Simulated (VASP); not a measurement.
# Ni (I4/mmm) in VASP: single point with revPBE

Aim: the single point of Ni with revPBE.

Program: VASP 6.6.1. These are calculated values, not measurements. Logs are shortened: lines on timing, memory, paths and dates and some standing lists are left out, and cuts for length are marked.

## Step 1: The cell of the first run

The typed cell holds 2 atoms: a = 2.501 Å, b = 2.501 Å, c = 3.536 Å, α = 90.00°, β = 90.00°, γ = 90.00°.

## Step 2: Single point, revPBE, collinear spin

File INCAR:

```
  PREC = Accurate
  ENCUT = 520
  EDIFF = 1E-7
  ISMEAR = -1
  SIGMA = 0.05
  LREAL = F
  LASPH = T
  NELM = 150
  ALGO = Normal
  ISIF = 2
  LWAVE = F
  LCHARG = F
  ISPIN = 2
  MAGMOM = 0.135 -0.135
  LORBIT = 11
  LMAXMIX = 4
  GGA = RE
  NBANDS = 21
```

File KPOINTS:

```
Automatic mesh
0
Gamma
  20 20 15
```

File POSCAR:

```
Ni
1.0
    2.5011651906      0.0000000000      0.0000000000
    0.0000000000      2.5011651906      0.0000000000
    0.0000000000      0.0000000000      3.5355824372
Ni
2
Direct
    0.0000000000      0.0000000000      0.0000000000
    0.5000000000      0.5000000000      0.5000000000
```

Potentials or basis: VASP PAW PBE potentials, release 64 (Ni).

Launch:

```sh
$ cat potpaw_PBE.64/Ni/POTCAR > POTCAR
$ mpirun -np 1 vasp_std > vasp.out
```

OUTCAR:

```text
PREC = Accurate
   ENCUT = 520
   EDIFF = 1E-7
   ISMEAR = -1
   LREAL = F
   LASPH = T
   NELM = 150
   ISIF = 2
   ISPIN = 2
   LORBIT = 11
   GGA = RE

 ion  position               nearest neighbor table
   1  0.000  0.000  0.000-   2 2.50   2 2.50   2 2.50   2 2.50   2 2.50   2 2.50   2 2.50   2 2.50

   2  0.500  0.500  0.500-   1 2.50   1 2.50   1 2.50   1 2.50   1 2.50   1 2.50   1 2.50   1 2.50

  LATTYP: Found a simple tetragonal cell.
 ALAT       =     2.5011651906
 C/A-ratio  =     1.4135741416

  Lattice vectors:

 A1 = (   2.5011651906,   0.0000000000,   0.0000000000)
 A2 = (   0.0000000000,   2.5011651906,   0.0000000000)
 A3 = (   0.0000000000,   0.0000000000,   3.5355824372)

Analysis of symmetry for initial positions (statically):
=====================================================================
 Subroutine PRICEL returns following result:

  LATTYP: Found a body centered tetragonal cell.
 ALAT       =     2.5011651906
 C/A-ratio  =     1.4135741416
[... 12 lines left out ...]
 Subroutine GETGRP returns: Found 16 space group operations
 (whereof 16 operations were pure point group operations)
 out of a pool of 16 trial point group operations.

The static configuration has the point symmetry D_4h.

Analysis of symmetry for dynamics (positions and initial velocities):
=====================================================================
 Subroutine PRICEL returns following result:

  LATTYP: Found a body centered tetragonal cell.
 ALAT       =     2.5011651906
 C/A-ratio  =     1.4135741416
[... 12 lines left out ...]
 Subroutine GETGRP returns: Found 16 space group operations
 (whereof 16 operations were pure point group operations)
 out of a pool of 16 trial point group operations.

The dynamic configuration has the point symmetry D_4h.

Analysis of structural, dynamic, and magnetic symmetry:
=====================================================================
 Subroutine PRICEL returns following result:

  LATTYP: Found a body centered tetragonal cell.
 ALAT       =     2.5011651906
 C/A-ratio  =     1.4135741416
[... 12 lines left out ...]
 Subroutine GETGRP returns: Found 16 space group operations
 (whereof 16 operations were pure point group operations)
 out of a pool of 16 trial point group operations.

The overall configuration has the point symmetry D_4h.

 Subroutine INISYM returns: Found 16 space group operations
 (whereof 16 operations are pure point group operations),
 and found     2 'primitive' translations

----------------------------------------------------------------------------------------

[... 114 lines left out ...]
   LORBIT       =     11    0 simple, 1 ext, 2 COOP (PROOUT), +10 PAW based schemes
   GGA     = RE    functional components
   LHFCALC =     F    Hartree Fock is set to
   AEXX    =    0.0000 exact exchange contribution
   IVDW    =     0    specifies the selected vdW correction
   LEPSILON=     F    determine dielectric tensor
   LRPA    =     F    only Hartree local field effects (RPA)
 spin polarized calculation
  energy-cutoff  :      520.00
  volume of cell :       22.12
 maximum number of plane-waves:       613
 NGX is ok and might be reduce to    20

 number of electron      19.9999989 magnetization       0.0000000

 number of electron      19.9999989 magnetization      -0.0000000

 Free energy of the ion-electron system (eV)
  ---------------------------------------------------
  ext. energy  EPLUGINS =         0.00000000
  ---------------------------------------------------
  free energy    TOTEN  =       -10.03291767 eV

  energy without entropy =       -9.97786338  energy(sigma->0) =      -10.00539053

 E-fermi :   9.0655     XC(G=0): -13.0671

 val. band max:        9.0645462262   @ k =   0.5000   0.4500   0.0000
 cond. band min:       9.0656979758   @ k =   0.2000   0.0000   0.0000
 fundamental gap:      0.0011517496
 Fermi energy:         9.0654568003

 spin component 1

 k-point     1 :       0.0000    0.0000    0.0000
  band No.  band energies     occupation
      1       0.3439      1.00000
      2       4.8916      1.00000
      3       5.4678      1.00000
      4       7.2619      1.00000
      5       7.2619      1.00000
      6       7.2749      1.00000
[... 565 lines left out ...]
     20      34.4046      0.00000
     21      38.5348      0.00000

 [... further k-points ...]

 spin component 2

 k-point     1 :       0.0000    0.0000    0.0000
  band No.  band energies     occupation
      1       0.3439      1.00000
      2       4.8916      1.00000
      3       5.4678      1.00000
      4       7.2619      1.00000
      5       7.2619      1.00000
      6       7.2749      1.00000
[... 565 lines left out ...]
     20      34.4046      0.00000
     21      38.5348      0.00000

 [... further k-points ...]

------------------------ aborting loop because EDIFF is reached ----------------------------------------

  FORCE on cell =-STRESS in cart. coord.  units (eV):
  Direction    XX          YY          ZZ          XY          YZ          ZX
  --------------------------------------------------------------------------------------
  -------------------------------------------------------------------------------------
  Total        0.0256387      0.0256387      0.0162361      0.0000000      0.0000000     -0.0000000
  in kB        1.8572062      1.8572062      1.1761042      0.0000000      0.0000000     -0.0000000
  external PRESSURE =       1.6301722 kB  Pullay stress =       0.0000000 kB

 VOLUME and BASIS-vectors are now :
 -----------------------------------------------------------------------------
  energy-cutoff  :      520.00
  volume of cell :       22.12
      direct lattice vectors                 reciprocal lattice vectors
     2.501165191  0.000000000  0.000000000     0.399813656  0.000000000  0.000000000
     0.000000000  2.501165191  0.000000000     0.000000000  0.399813656  0.000000000
     0.000000000  0.000000000  3.535582437     0.000000000  0.000000000  0.282838830

 POSITION                                       TOTAL-FORCE (eV/Angst)
 -----------------------------------------------------------------------------------
      0.00000      0.00000      0.00000        -0.000000     -0.000000      0.000000
      1.25058      1.25058      1.76779         0.000000      0.000000     -0.000000
 -----------------------------------------------------------------------------------
    total drift:                               -0.000000      0.000000      0.000000

  FREE ENERGIE OF THE ION-ELECTRON SYSTEM (eV)
  ---------------------------------------------------
  free  energy   TOTEN  =       -10.0329176715 eV

  energy  without entropy=       -9.9778633847  energy(sigma->0) =      -10.00539053

 total charge

# of ion       s       p       d       tot
------------------------------------------
    1        0.486   0.478   8.315   9.279
    2        0.486   0.478   8.315   9.279
--------------------------------------------------
tot          0.972   0.955  16.631  18.557

 magnetization (x)

# of ion       s       p       d       tot
------------------------------------------
    1       -0.000   0.001   0.130   0.132
    2        0.000  -0.001  -0.130  -0.132
--------------------------------------------------
tot          0.000   0.000   0.000   0.000
```

OSZICAR:

```text
N       E                     dE             d eps       ncg     rms          rms(c)
DAV:   1     0.980417272165E+02    0.98042E+02   -0.88566E+03 48127   0.134E+03
DAV:   2    -0.623011006665E+01   -0.10427E+03   -0.96320E+02 45377   0.235E+02
DAV:   3    -0.118921315805E+02   -0.56620E+01   -0.54491E+01 50088   0.625E+01
DAV:   4    -0.119693049430E+02   -0.77173E-01   -0.77089E-01 50721   0.681E+00
[... 10 lines left out ...]
DAV:  15    -0.100328973550E+02   -0.12284E-03   -0.98066E-04 62048   0.737E-01    0.138E-02
DAV:  16    -0.100329155417E+02   -0.18187E-04   -0.25374E-05 65766   0.962E-02    0.585E-03
DAV:  17    -0.100329171586E+02   -0.16169E-05   -0.86365E-06 74831   0.605E-02    0.274E-03
DAV:  18    -0.100329175731E+02   -0.41450E-06   -0.28200E-06 72215   0.327E-02    0.960E-04
DAV:  19    -0.100329176715E+02   -0.98426E-07   -0.25430E-07 36705   0.953E-03
   1 F= -.10032918E+02 E0= -.10005391E+02  d E =-.550543E-01  mag=    -0.0000
```

stdout:

```text
POSCAR found type information on POSCAR Ni
 POSCAR found :  1 types and       2 ions
 scaLAPACK will be used
 -----------------------------------------------------------------------------
|                                                                             |
|                                                                             |
|     You enforced a specific xc type in the INCAR file but a different       |
|     I HOPE YOU KNOW WHAT YOU ARE DOING!                                     |
|                                                                             |
 -----------------------------------------------------------------------------

 LDA part: xc-table for (Slater+PW92), standard interpolation
 POSCAR, INCAR and KPOINTS ok, starting setup
 FFT: planning ... GRIDC
 FFT: planning ... GRID_SOFT
 FFT: planning ... GRID
 WAVECAR not read
 entering main loop
```

Run time: 9.9 min. Hardware: 1 thread of Intel Xeon 8481C, shared host; peak memory 0.42 GiB.

What came out:

| Property | Result |
| --- | --- |
| Free energy | -10.0329 eV |
| Pressure | 0.2 GPa |
| Band gap on the k mesh | zero (filled and empty bands overlap) |
| Net moment | 0.00 μB per cell |
| Site moments | Ni +0.13, -0.13 μB |
| Valence electrons inside the program's atomic spheres | Ni 9.28 |

Caveat: the PAW data sets were made with another functional, which shifts forces and pressure a little.
